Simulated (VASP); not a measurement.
A run of VASP 6.6.1 is set up as follows.

The input INCAR:

```
SYSTEM = Ta2Si
PREC = Accurate ; ENCUT = 520
EDIFF = 1E-7 ; ISMEAR = 0
SIGMA = 0.1 ; LREAL = .FALSE.
LASPH = .TRUE. ; NELM = 80
ALGO = Normal ; ISIF = 2
LWAVE = .FALSE. ; LCHARG = .TRUE.
GGA = PS ; LELF = .TRUE.
LVHAR = .TRUE. ; NBANDS = 35
```

KPOINTS

```
regular mesh
0
G
  1 1 1
  0 0 0
```

The input POSCAR:

```
Ta2Si
1.0
   -3.1352151937      3.0490344036      2.5335149993
    3.0934842448     -3.0435399949      2.4757331291
    3.1303686861      3.0386934872     -2.5267923988
Ta Si
4 2
Direct
    0.6550624683      0.8006492982      0.5160073376
    0.8287755016      0.3508092333      0.1609851986
    0.3803075488      0.1684540182      0.5109796438
    0.1759711353      0.6916033230      0.8411975825
    0.2697333859      0.2604811963     -0.0109546062
    0.7722034753      0.7847609141     -0.0022377297
```

Potentials or basis: VASP PAW PBE potentials, release 64 (Ta_pv, Si).

Command:

```sh
$ cat potpaw_PBE.64/Ta_pv/POTCAR potpaw_PBE.64/Si/POTCAR > POTCAR
$ mpirun -np 1 vasp_gam > vasp.out
```

(1) Predict the largest force.

(2) Predict the pressure.

Results:

(1) 5.675 eV/Å.

(2) 12.0 GPa.

Caveat: the k points lie up to 1.62 Å⁻¹ apart, too coarse for converged energies, forces and pressures; the PAW data sets were made with another functional, which shifts forces and pressure a little.

Time and hardware: the PBEsol single point behind this (6 atoms in its input) took 7.5 s (wall time) on one MPI rank of AMD EPYC 9R45 (Zen 5). The host was shared, so the time is rough.
